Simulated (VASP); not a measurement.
Here is a VASP 6.6.1 calculation.

File INCAR:

```
  PREC = Accurate
  ENCUT = 600
  EDIFF = 1E-6
  ISMEAR = -1
  SIGMA = 0.012
  LREAL = False
  LASPH = True
  NELM = 100
  ALGO = Normal
  ISIF = 3
  LWAVE = False
  LCHARG = False
  GGA = PS
  IBRION = 2
  NSW = 60
  EDIFFG = -0.01
```

File KPOINTS:

```
Automatic mesh
0
Gamma
  4 4 4
```

POSCAR

```
YFeS2
1.0
    0.0000000000      0.0000000000      5.6011164600
    6.4827731800      0.0000000000      0.0000000000
    3.2413865900      5.6166745000     -2.8005577200
S Y Fe
4 2 2
Direct
    0.8650000000      0.0850000000      0.2300000000
    0.6350000000      0.9150000000      0.7700000000
    0.1350000000      0.3150000000      0.7700000000
    0.3650000000      0.6850000000      0.2300000000
    0.2800000000      0.7200000000      0.5600000000
    0.7200000000      0.2800000000      0.4400000000
    0.0000000000      0.0000000000      0.0000000000
    0.5000000000      0.0000000000      0.0000000000
```

Potentials or basis: VASP PAW PBE potentials, release 64 (S, Y_sv, Fe).

Run with:

```sh
$ cat potpaw_PBE.64/S/POTCAR potpaw_PBE.64/Y_sv/POTCAR potpaw_PBE.64/Fe/POTCAR > POTCAR
$ mpirun -np 1 vasp_std > vasp.out
```

Q: Estimate the band gap on the k mesh.

A: Zero (band 31 reaches 4.55 eV, above the bottom of band 32 at 4.06 eV).

Q: Predict the relaxed cell.

A: a = 5.011 Å, b = 6.454 Å, c = 6.745 Å, α = 61.41°, β = 111.81°, γ = 90.00°.

Q: What does it give for the space group after relaxing (to 0.05 Å)?

A: I222 (No. 23).

Q: Predict the relaxed volume.

A: 21.70 Å³/atom.

Forces in eV/Å, atoms in the order of the input:
```
S   -0.004 -0.005  0.001
S    0.004  0.005  0.001
S   -0.004  0.005 -0.001
S    0.004 -0.005 -0.001
Y    0.000 -0.005  0.000
Y    0.000  0.005  0.000
Fe   0.000  0.000  0.000
Fe   0.000  0.000  0.000
```

Caveat: the PAW data sets were made with another functional, which shifts forces and pressure a little; the run has no spin polarisation. Spin polarisation is off, so any magnetic state and its effect on volume and gap are missing.

Cost: the PBEsol cell relaxation behind this (8 atoms in its input) took 79 min on one MPI rank of Intel Xeon Platinum 8488C (Sapphire Rapids). The host was shared, so the time is rough.
